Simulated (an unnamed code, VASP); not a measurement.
# SiO2 in VASP and in the unnamed code

```
Si O
1.0
     4.91580    0.00000    0.00000
    -2.45790    4.25721    0.00000
     0.00000    0.00000    5.40910
Si O
3 6
Direct
  0.53030 0.00000 0.33333
  0.00000 0.53030 0.66667
  0.46970 0.46970 0.00000
  0.14620 0.41420 0.88100
  0.58580 0.73200 0.21433
  0.26800 0.85380 0.54767
  0.41420 0.14620 0.11900
  0.73200 0.58580 0.78567
  0.85380 0.26800 0.45233
```

Alike in both runs: task relaxation of the atoms; functional PBE; k mesh 5 × 5 × 4; occupations fermi-dirac, width 0.02 eV; no spin polarisation.

|  | VASP | unnamed code |
| --- | --- | --- |
| version | VASP 6.6.1 | unnamed code |
| potentials or method | VASP PAW PBE potentials, release 64 (Si, O) | plane-wave PAW, scalar-relativistic |
| plane-wave cutoff (eV) | 520 | 420 |
| valence electrons in the cell | 48 | 48 |

|  | VASP | unnamed code | unnamed code less VASP |
| --- | --- | --- | --- |
| gap on the k mesh at the Fermi level, each at its own relaxed structure (eV) | 5.86 | 5.86 | -0.001 |

The unnamed code's warnings: stress scf threshold loose.

Time and hardware:

- unnamed code: 24 s of wall time on 1 thread of an Intel Xeon Platinum 8259CL (Skylake/Cascade Lake), started by `dft run input.yaml --threads 1 --pin off --max-ram 3072MiB --backend cpu --events-out ev --progress --plain --runs-dir out`.

Each time is that of a single run on a host shared with other jobs, which can slow it. The unnamed code's time covers its whole relaxation, of 5 steps. The unnamed code was a development build.
